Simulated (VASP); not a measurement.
# ZnSe: single point with PBE+D3(BJ)

The system is ZnSe, a slab with vacuum.

```xyz
2
Lattice="3.9420 0.0000 0.0000 -1.9710 3.4139 0.0000 0.0000 0.0000 28.0000" Properties=species:S:1:pos:R:3 pbc="T T T"
Zn    0.0000    2.2759   14.0715
Se    1.9710    1.1380   13.9285
```

```yaml
Program: VASP 6.6.1
Task: single point
Functional: PBE
Dispersion: D3(BJ)
Potentials_or_basis: VASP PAW PBE potentials, release 64 (Zn, Se)
Cutoff: 400 eV
k_mesh: 9 × 9 × 1
Occupations: gaussian, width 0.02 eV
Spin: no spin polarisation
Dipole_correction: yes
Further_INCAR_settings: ALGO = Normal; EDIFF = 1e-06; NBANDS = 16; NELMDL = -8
```

| Property | Result |
| --- | --- |
| Largest force | 0.117 eV/Å |
| Band gap on the k mesh | 2.22 eV |
| Dispersion energy per atom | -0.146 eV |

Forces in eV/Å, atoms in the order of the input:
```
Zn   0.000  0.000  0.117
Se   0.000  0.000 -0.117
```

Levels at points of the mesh, in eV from the valence-band top:
| k point | band 6 | band 7 | band 8 | band 9 | band 10 | band 11 | band 12 | band 13 |
| --- | --- | --- | --- | --- | --- | --- | --- | --- |
| (0.00, 0.00, 0.00) | -6.00 | -1.86 | 0.00 | 0.00 | 2.22 | 5.00 | 5.50 | 5.73 |

Run time: 110 s on 1 thread of Intel Xeon 8481C, with other jobs on the host, peak memory 0.4 GiB.
